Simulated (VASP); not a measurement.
Write the native input for VASP 6.6.1 that does the following.

* Task: single point
* Functional: PBE
* Potentials or basis: VASP PAW PBE potentials, release 64 (Rh_pv)
* Cutoff: 500 eV
* k mesh: 18 × 18 × 18
* Occupations: gaussian, width 0.1 eV
* Spin: no spin polarisation
* Dipole correction: no
* Further INCAR settings: ALGO = Normal; EDIFF = 1e-06; NBANDS = 14

The structure of Rh lies in POSCAR:

```
Rh
1.0
    0.0000000000      1.9149195529      1.9149195529
    1.9149195529      0.0000000000      1.9149195529
    1.9149195529      1.9149195529      0.0000000000
Rh
1
Direct
    0.0000000000      0.0000000000      0.0000000000
```

These files were run (other wordings do the same):

INCAR

```
ALGO = Normal
EDIFF = 1E-6
ENCUT = 500
GGA = PE
GGA_COMPAT = False
ISIF = 2
ISMEAR = 0
LASPH = True
LCHARG = True
LELF = True
LREAL = False
LVHAR = True
LWAVE = False
NBANDS = 14
NELM = 120
PREC = Accurate
SIGMA = 0.1
```

KPOINTS

```
k-points
0
Gamma
  18 18 18
```

Potentials or basis: VASP PAW PBE potentials, release 64 (Rh_pv).

Command:

```sh
$ cat potpaw_PBE.64/Rh_pv/POTCAR > POTCAR
$ mpirun -np 1 vasp_std > vasp.out
```

It gave:

```json
{
 "Pressure": "0.1 GPa",
 "Band gap on the k mesh": "zero (an odd number of electrons rules out a gap without spin polarisation)"
}
```

Wall time 25 s on 1 thread of Intel(R) Xeon(R) Processor (Emerald Rapids) (shared host), peak memory 0.15 GiB.
